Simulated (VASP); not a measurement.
Input of a VASP 6.6.1 run:

The input INCAR:

```
SYSTEM = PbS
PREC = Accurate
ENCUT = 500
EDIFF = 1E-6
ISMEAR = 0
SIGMA = 0.05
LREAL = .False.
LASPH = .True.
NELM = 120
ALGO = Normal
ISIF = 2
LWAVE = .False.
LCHARG = .False.
GGA = PE
IVDW = 12
NBANDS = 17
GGA_COMPAT = .False.
```

KPOINTS

```
regular mesh
0
Gamma
  10 10 10
  0 0 0
```

File POSCAR:

```
PbS
1.0
    0.0000000000      2.9657500000      2.9657500000
    2.9657500000      0.0000000000      2.9657500000
    2.9657500000      2.9657500000      0.0000000000
Pb S
1 1
Direct
    0.0000000000      0.0000000000      0.0000000000
    0.5000000000      0.5000000000      0.5000000000
```

Potentials or basis: VASP PAW PBE potentials, release 64 (Pb_d, S).

Run with:

```console
$ cat potpaw_PBE.64/Pb_d/POTCAR potpaw_PBE.64/S/POTCAR > POTCAR
$ mpirun -np 1 vasp_std > vasp.out
```

(1) What does it give for the dispersion energy per atom?

(2) What does it give for the band gap on the k mesh?

(3) What does it give for the pressure?

Answers

(1) -0.347 eV.

(2) 0.36 eV.

(3) 0.0 GPa.

Caveat: spin-orbit coupling is left out, which moves the levels of the heavy elements.

The PBE+D3(BJ) single point behind this (2 atoms in its input) took 54 s (wall time) on one MPI rank of Intel Xeon 8481C. The host was shared with other jobs, which can slow a run.
